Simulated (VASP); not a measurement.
# Zn2Co (Fm-3m) in VASP: further runs, part 2 of 2

VASP 6.6.1. Earlier steps stand in the parts before.

### Step 3. Single point, r2SCAN, collinear spin, ferromagnetic start

This run uses another cell than the first one, of 12.46 Å³/atom.

Input file POSCAR:

```
Zn2Co
1.0
    0.0000000000      2.6536457122      2.6536457122
    2.6536457122      0.0000000000      2.6536457122
    2.6536457122      2.6536457122      0.0000000000
Zn Co
2 1
Direct
    0.2500000000      0.2500000000      0.2500000000
    0.7500000000      0.7500000000      0.7500000000
    0.0000000000      0.0000000000      0.0000000000
```

Input file INCAR.step1:

```
PREC     = Accurate       # precision mode
ENCUT    = 520            # plane-wave cutoff, eV
ISMEAR   = 0              # smearing method
SIGMA    = 0.1            # smearing width, eV
LREAL    = False          # projectors in reciprocal space
LASPH    = True           # aspherical terms in the spheres
NELM     = 150            # most SCF steps
ISPIN    = 2              # spin polarisation
MAGMOM   = 0 0 3          # initial moments
LMAXMIX  = 4              # l up to which the mixer works
NBANDS   = 28             # bands
GGA      = PE             # functional
ALGO     = Normal         # electronic algorithm
EDIFF    = 1E-4           # SCF threshold, eV
LWAVE    = True           # write WAVECAR
LCHARG   = False          # write CHGCAR
```

Input file INCAR.step2:

```
PREC     = Accurate       # precision mode
ENCUT    = 520            # plane-wave cutoff, eV
EDIFF    = 1E-6           # SCF threshold, eV
ISMEAR   = 0              # smearing method
SIGMA    = 0.1            # smearing width, eV
LREAL    = False          # projectors in reciprocal space
LASPH    = True           # aspherical terms in the spheres
NELM     = 150            # most SCF steps
ALGO     = Normal         # electronic algorithm
ISIF     = 2              # what is computed and relaxed
LWAVE    = False          # write WAVECAR
LCHARG   = False          # write CHGCAR
ISPIN    = 2              # spin polarisation
MAGMOM   = 0 0 3          # initial moments
LORBIT   = 11             # projections on sites
LMAXMIX  = 4              # l up to which the mixer works
METAGGA  = R2SCAN         # meta-GGA
LMIXTAU  = True         
NBANDS   = 28             # bands
ISTART   = 1
```

Input file KPOINTS:

```
regular mesh
0
Gamma
  6 6 6
```

Potentials or basis: VASP PAW PBE potentials, release 64 (Zn, Co).

Started as:

```
$ cat potpaw_PBE.64/Zn/POTCAR potpaw_PBE.64/Co/POTCAR > POTCAR
$ cp INCAR.step1 INCAR
$ mpirun -np 1 vasp_std > vasp.out
$ cp INCAR.step2 INCAR
$ mpirun -np 1 vasp_std > vasp.out
```

OUTCAR:

```text
PREC = Accurate
   ENCUT = 520
   EDIFF = 1E-6
   ISMEAR = 0
   LREAL = False
   LASPH = True
   NELM = 150
   ISIF = 2
   ISPIN = 2
   LORBIT = 11
   METAGGA = R2SCAN
   ISTART = 1

 ion  position               nearest neighbor table
   1  0.250  0.250  0.250-   3 2.30   3 2.30   3 2.30   3 2.30   2 2.65   2 2.65   2 2.65   2 2.65
                             2 2.65   2 2.65
   2  0.750  0.750  0.750-   3 2.30   3 2.30   3 2.30   3 2.30   1 2.65   1 2.65   1 2.65   1 2.65
                             1 2.65   1 2.65
   3  0.000  0.000  0.000-   2 2.30   2 2.30   2 2.30   1 2.30   2 2.30   1 2.30   1 2.30   1 2.30

  LATTYP: Found a face centered cubic cell.
 ALAT       =     5.3072914244

  Lattice vectors:

 A1 = (   0.0000000000,   2.6536457122,   2.6536457122)
 A2 = (   2.6536457122,   0.0000000000,   2.6536457122)
 A3 = (   2.6536457122,   2.6536457122,   0.0000000000)

[... 694 lines left out ...]
      4      -2.9773      1.00000
      5      -2.9773      1.00000
      6      -2.9773      1.00000
[... 485 lines left out ...]
     27      25.6570      0.00000
     28      25.7695      0.00000

------------------------ aborting loop because EDIFF is reached ----------------------------------------

  FORCE on cell =-STRESS in cart. coord.  units (eV):
  Direction    XX          YY          ZZ          XY          YZ          ZX
  --------------------------------------------------------------------------------------
  -------------------------------------------------------------------------------------
  Total        5.5866469      5.5866469      5.5866469      0.0000000      0.0000000      0.0000000
  in kB      239.4986054    239.4986054    239.4986054      0.0000000      0.0000000      0.0000000
  external PRESSURE =     239.4986054 kB  Pullay stress =       0.0000000 kB

 VOLUME and BASIS-vectors are now :
 -----------------------------------------------------------------------------
  energy-cutoff  :      520.00
  volume of cell :       37.37
      direct lattice vectors                 reciprocal lattice vectors
     0.000000000  2.653645712  2.653645712    -0.188420028  0.188420028  0.188420028
     2.653645712  0.000000000  2.653645712     0.188420028 -0.188420028  0.188420028
     2.653645712  2.653645712  0.000000000     0.188420028  0.188420028 -0.188420028

 POSITION                                       TOTAL-FORCE (eV/Angst)
 -----------------------------------------------------------------------------------
      1.32682      1.32682      1.32682         0.000000     -0.000000      0.000000
      3.98047      3.98047      3.98047        -0.000000      0.000000     -0.000000
      0.00000      0.00000      0.00000         0.000000     -0.000000     -0.000000
 -----------------------------------------------------------------------------------
    total drift:                                0.000000      0.000000      0.000000

  FREE ENERGIE OF THE ION-ELECTRON SYSTEM (eV)
  ---------------------------------------------------
  free  energy   TOTEN  =       -29.5038269074 eV

  energy  without entropy=      -29.4957792486  energy(sigma->0) =      -29.49980308

 total charge

# of ion       s       p       d       tot
------------------------------------------
    1        0.703   0.599   9.763  11.066
    2        0.703   0.599   9.763  11.066
    3        0.535   0.479   7.657   8.671
--------------------------------------------------
tot          1.941   1.678  27.184  30.802

 magnetization (x)

# of ion       s       p       d       tot
------------------------------------------
    1        0.000   0.000  -0.000   0.000
    2        0.000   0.000  -0.000   0.000
    3       -0.000  -0.000  -0.000  -0.000
--------------------------------------------------
tot          0.000   0.000  -0.000  -0.000
```

OSZICAR.step1:

```text
N       E                     dE             d eps       ncg     rms          rms(c)
DAV:   1     0.202616050578E+03    0.20262E+03   -0.14885E+04  1896   0.182E+03
DAV:   2     0.678167313172E+01   -0.19583E+03   -0.18112E+03  1800   0.327E+02
DAV:   3    -0.784176158934E+01   -0.14623E+02   -0.14289E+02  1960   0.968E+01
DAV:   4    -0.807237403919E+01   -0.23061E+00   -0.23033E+00  2024   0.123E+01
DAV:   5    -0.807837562544E+01   -0.60016E-02   -0.60011E-02  2012   0.173E+00    0.134E+01
DAV:   6    -0.104205311986E+02   -0.23422E+01   -0.71009E+00  2064   0.458E+01    0.161E+01
DAV:   7    -0.776256461583E+01    0.26580E+01   -0.33899E+00  2104   0.590E+01    0.584E+00
DAV:   8    -0.785017205688E+01   -0.87607E-01   -0.29684E-01  2088   0.648E+00    0.266E+00
DAV:   9    -0.784767917898E+01    0.24929E-02   -0.27966E-02  2276   0.236E+00    0.108E+00
DAV:  10    -0.784733017971E+01    0.34900E-03   -0.61702E-03  2212   0.756E-01    0.300E-01
DAV:  11    -0.784795084115E+01   -0.62066E-03   -0.83381E-04  1916   0.396E-01    0.129E-01
DAV:  12    -0.784812415640E+01   -0.17332E-03   -0.26586E-04  1692   0.231E-01    0.285E-02
DAV:  13    -0.784813302251E+01   -0.88661E-05   -0.45435E-05   996   0.639E-02
   1 F= -.78481330E+01 E0= -.78440868E+01  d E =-.809240E-02  mag=     0.0019
```

Run time: 2 min. Hardware: 1 thread of Intel Xeon Platinum 8488C (Sapphire Rapids), shared host; peak memory 0.2 GiB.

Results:

- Free energy: -29.5038 eV
- Pressure: 23.9 GPa
- Net moment: 0.00 μB per cell
- Valence electrons inside the program's atomic spheres: Zn 11.07; Co 8.67

Levels at points of the mesh, in eV from the Fermi level:
Spin up:
```
           k point  band 12  band 13  band 14  band 15  band 16  band 17  band 18  band 19  band 20  band 21
(0.00, 0.00, 0.00)    -2.06    -2.06    -2.06    -0.60    -0.60     7.59     7.59     7.59     8.99     8.99
(0.50, 0.00, 0.00)    -5.55    -1.54    -1.54    -0.57    -0.57    -0.35     4.87     4.87     8.00     8.00
(0.50, 0.50, 0.00)    -3.76    -2.58    -0.75    -0.64    -0.64     0.11     0.11     0.12     5.29     6.97
```
Spin down:
```tsv
k point	band 14	band 15	band 16	band 17	band 18	band 19
(0.00, 0.00, 0.00)	-2.06	-0.60	-0.60	7.59	7.59	7.59
(0.50, 0.00, 0.00)	-1.54	-0.57	-0.57	-0.35	4.87	4.87
(0.50, 0.50, 0.00)	-0.75	-0.64	-0.64	0.11	0.11	0.12
```

Caveat: the cell stands under pressure; the moments typed at the start vanished in this run; the PAW data sets were made with another functional, which shifts forces and pressure a little.

### Step 4. Relaxation of cell and atoms, r2SCAN

This run uses another cell than the first one, of 12.46 Å³/atom.

POSCAR is that of step 3.

Input file INCAR.step1:

```
SYSTEM = Zn2Co
PREC = Accurate ; ENCUT = 600
ISMEAR = 0 ; SIGMA = 0.1
LREAL = .FALSE. ; LASPH = .TRUE.
NELM = 100 ; GGA = PE
ALGO = Normal ; EDIFF = 1E-4
LWAVE = .TRUE. ; LCHARG = .FALSE.
```

Input file INCAR.step2:

```
SYSTEM = Zn2Co
PREC = Accurate ; ENCUT = 600
EDIFF = 1E-6 ; ISMEAR = 0
SIGMA = 0.1 ; LREAL = .FALSE.
LASPH = .TRUE. ; NELM = 100
ALGO = Normal ; ISIF = 3
LWAVE = .FALSE. ; LCHARG = .FALSE.
METAGGA = R2SCAN ; LMIXTAU = .TRUE.
IBRION = 2 ; NSW = 90
EDIFFG = -0.04 ; ISTART = 1
```

Input file KPOINTS:

```
Automatic mesh
0
G
  6 6 6
  0 0 0
```

Started as:

```
$ cat potpaw_PBE.64/Zn/POTCAR potpaw_PBE.64/Co/POTCAR > POTCAR
$ cp INCAR.step1 INCAR
$ mpirun -np 1 vasp_std > vasp.out
$ cp INCAR.step2 INCAR
$ mpirun -np 1 vasp_std > vasp.out
```

It took 2.7 min on 1 thread of Intel Xeon Platinum 8488C (Sapphire Rapids), shared host; peak memory 0.18 GiB.

The run converged. Its results:

* Free energy: -29.8888 eV
* Relaxed volume: 14.45 Å³/atom
* Relaxed cell: a = 3.943 Å, b = 3.943 Å, c = 3.943 Å, α = 60.00°, β = 60.00°, γ = 60.00°
* Space group after relaxing (to 0.1 Å): Fm-3m (No. 225)
* Energy gained by relaxing: 127.8 meV/atom
* Ionic steps: 3
* Pressure after relaxing: 0.1 GPa
* Band gap on the k mesh: zero (an odd number of electrons rules out a gap without spin polarisation)

Step by step:
```csv
step,energy change (eV),largest force (eV/Å),pressure (GPa),volume (Å³)
1,0.0000,0.0000,23.80,37.37
2,-0.2235,0.0000,-9.19,48.30
3,-0.3834,0.0000,0.12,43.36
```

Final structure:
```cif
data_structure
_symmetry_space_group_name_H-M 'P 1'
_symmetry_Int_Tables_number 1
_cell_length_a 3.9434
_cell_length_b 3.9434
_cell_length_c 3.9434
_cell_angle_alpha 60.000
_cell_angle_beta 60.000
_cell_angle_gamma 60.000
_cell_volume 43.36
loop_
_atom_site_label
_atom_site_type_symbol
_atom_site_fract_x
_atom_site_fract_y
_atom_site_fract_z
_atom_site_occupancy
Zn1 Zn 0.25000 0.25000 0.25000 1
Zn2 Zn 0.75000 0.75000 0.75000 1
Co1 Co 0.00000 0.00000 0.00000 1
```

Levels at points of the mesh, in eV from the Fermi level:
```
           k point  band 13  band 14  band 15  band 16  band 17  band 18  band 19  band 20
(0.00, 0.00, 0.00)    -1.65    -1.65    -0.46    -0.46     6.79     6.79     6.79     7.26
(0.50, 0.00, 0.00)    -1.23    -1.23    -0.43    -0.43    -0.31     4.37     4.37     7.25
(0.50, 0.50, 0.00)    -2.33    -0.53    -0.50    -0.50     0.06     0.28     0.28     4.31
```

Caveat: the volume moved by over 15 % at a fixed basis, so the end points are rough; the PAW data sets were made with another functional, which shifts forces and pressure a little; the run has no spin polarisation.

### Step 5. Single point, r2SCAN

Input file POSCAR:

```
Zn2Co
1.0
    0.0000000000      2.7840302404      2.7840302404
    2.7840302404      0.0000000000      2.7840302404
    2.7840302404      2.7840302404      0.0000000000
Zn Co
2 1
Direct
    0.2500000000      0.2500000000      0.2500000000
    0.7500000000      0.7500000000      0.7500000000
    0.0000000000      0.0000000000      0.0000000000
```

Input file INCAR.step1:

```
PREC = Accurate ; ENCUT = 520
ISMEAR = 0 ; SIGMA = 0.1
LREAL = F ; LASPH = T
NELM = 60 ; NBANDS = 24
GGA = PE ; ALGO = Normal
EDIFF = 1E-4 ; LWAVE = T
LCHARG = F
```

Input file INCAR.step2:

```
PREC = Accurate ; ENCUT = 520
EDIFF = 1E-6 ; ISMEAR = 0
SIGMA = 0.1 ; LREAL = F
LASPH = T ; NELM = 60
ALGO = Normal ; ISIF = 2
LWAVE = F ; LCHARG = F
METAGGA = R2SCAN ; LMIXTAU = T
NBANDS = 24 ; ISTART = 1
```

Input file KPOINTS:

```
regular mesh
0
Gamma
  14 14 14
```

Started as:

```
$ cat potpaw_PBE.64/Zn/POTCAR potpaw_PBE.64/Co/POTCAR > POTCAR
$ cp INCAR.step1 INCAR
$ mpirun -np 1 vasp_std > vasp.out
$ cp INCAR.step2 INCAR
$ mpirun -np 1 vasp_std > vasp.out
```

It took 5.6 min on 1 thread of Intel Xeon Platinum 8488C (Sapphire Rapids), shared host; peak memory 0.24 GiB.

The run converged. Its results:

- Free energy: -29.8925 eV
- Pressure: 0.7 GPa
- Band gap on the k mesh: zero (an odd number of electrons rules out a gap without spin polarisation)

Levels at points of the mesh, in eV from the Fermi level:
```
           k point  band 14  band 15  band 16  band 17  band 18  band 19
(0.00, 0.00, 0.00)    -1.64    -0.44    -0.44     6.84     6.84     6.84
(0.50, 0.00, 0.00)    -1.22    -0.41    -0.41    -0.28     4.41     4.41
(0.50, 0.50, 0.00)    -0.51    -0.47    -0.47     0.09     0.30     0.30
```

Caveat: the PAW data sets were made with another functional, which shifts forces and pressure a little; the run has no spin polarisation. Spin polarisation is off, so any magnetic state and its effect on volume and gap are missing.

### Step 6. Overview

```tsv
task	cell	k mesh	cutoff (eV)	gap on the mesh (eV)	pressure (GPa)
single point	a = 3.937 Å, angles 60.0°, 3 atoms	6 × 6 × 6	520	none	0.7
relaxation of cell and atoms	relaxed from a = 3.753 Å, angles 60.0°, 3 atoms	6 × 6 × 6	600	none	0.1
single point	a = 3.937 Å, angles 60.0°, 3 atoms	14 × 14 × 14	520	none	0.7
```

Alike in all rows: level r2SCAN; potentials or basis VASP PAW PBE potentials, release 64 (Zn, Co); no spin polarisation; smearing gaussian 0.1 eV.

Caveats: the PAW data sets were made with another functional, which shifts forces and pressure a little; the run has no spin polarisation; the volume moved by over 15 % at a fixed basis, so the end points are rough (at least some runs).

Absolute energies hang on the potentials; compare differences alone.
